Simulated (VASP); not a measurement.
Write the native input for VASP 6.6.1 that does the following.

* Task: relaxation of cell and atoms
* Functional: r2SCAN
* Potentials or basis: VASP PAW PBE potentials, release 64 (Sc_sv, Si)
* Cutoff: 600 eV
* k mesh: 8 × 8 × 7
* Occupations: fermi-dirac, width 0.05 eV
* Spin: no spin polarisation
* Target pressure: 20 GPa
* Dipole correction: no
* Further INCAR settings: ALGO = Normal; EDIFF = 1e-07; IBRION = 2; EDIFFG = -0.01; NSW = 60; ISIF = 3

Crystal: ScSi2.

```
Sc Si
1.0
     3.66000    0.00000    0.00000
    -1.83000    3.16965    0.00000
     0.00000    0.00000    3.87000
Sc Si
1 2
Direct
  0.00000 0.00000 0.00000
  0.66667 0.33333 0.50000
  0.33333 0.66667 0.50000
```

The input as run:

POSCAR

```
ScSi2
1.0
    3.6600000000      0.0000000000      0.0000000000
   -1.8300000000      3.1696529779      0.0000000000
    0.0000000000      0.0000000000      3.8700000000
Sc Si
1 2
Direct
    0.0000000000      0.0000000000      0.0000000000
    0.6666666667      0.3333333333      0.5000000000
    0.3333333333      0.6666666667      0.5000000000
```

INCAR.step1

```
SYSTEM = ScSi2
PREC = Accurate
ENCUT = 600
ISMEAR = -1
SIGMA = 0.05
LREAL = .FALSE.
LASPH = .TRUE.
NELM = 100
GGA = PE
ALGO = Normal
EDIFF = 1E-4
LWAVE = .TRUE.
LCHARG = .FALSE.
```

INCAR.step2

```
SYSTEM = ScSi2
PREC = Accurate
ENCUT = 600
EDIFF = 1E-7
ISMEAR = -1
SIGMA = 0.05
LREAL = .FALSE.
LASPH = .TRUE.
NELM = 100
ALGO = Normal
ISIF = 3
LWAVE = .FALSE.
LCHARG = .FALSE.
METAGGA = R2SCAN
LMIXTAU = .TRUE.
IBRION = 2
NSW = 60
EDIFFG = -0.01
PSTRESS = 200.0
ISTART = 1
```

KPOINTS

```
Automatic mesh
0
G
  8 8 7
  0 0 0
```

Potentials or basis: VASP PAW PBE potentials, release 64 (Sc_sv, Si).

Launch:

```bash
$ cat potpaw_PBE.64/Sc_sv/POTCAR potpaw_PBE.64/Si/POTCAR > POTCAR
$ cp INCAR.step1 INCAR
$ mpirun -np 1 vasp_std > vasp.out
$ cp INCAR.step2 INCAR
$ mpirun -np 1 vasp_std > vasp.out
```

It gave:

| Quantity | Value |
| --- | --- |
| Relaxed volume | 14.40 Å³/atom |
| Relaxed cell | a = 3.861 Å, b = 3.861 Å, c = 3.347 Å, α = 90.00°, β = 90.00°, γ = 120.00° |
| Space group after relaxing (to 0.1 Å) | P6/mmm (No. 191) |
| Energy change on relaxing (the run minimises the enthalpy) | -120.4 meV/atom |
| Ionic steps | 10 |
| Pressure after relaxing | 20.0 GPa |
| Band gap on the k mesh | zero (an odd number of electrons rules out a gap without spin polarisation) |

Caveat: the cell is relaxed towards a set pressure, so the run minimises the enthalpy, not the energy; the PAW data sets were made with another functional, which shifts forces and pressure a little; an odd number of electrons without spin polarisation forces a metal; a magnetic or distorted state may lie lower.

It took 7.9 min on 1 thread of Intel(R) Xeon(R) 6975P-C (Granite Rapids) (shared host), peak memory 0.2 GiB.
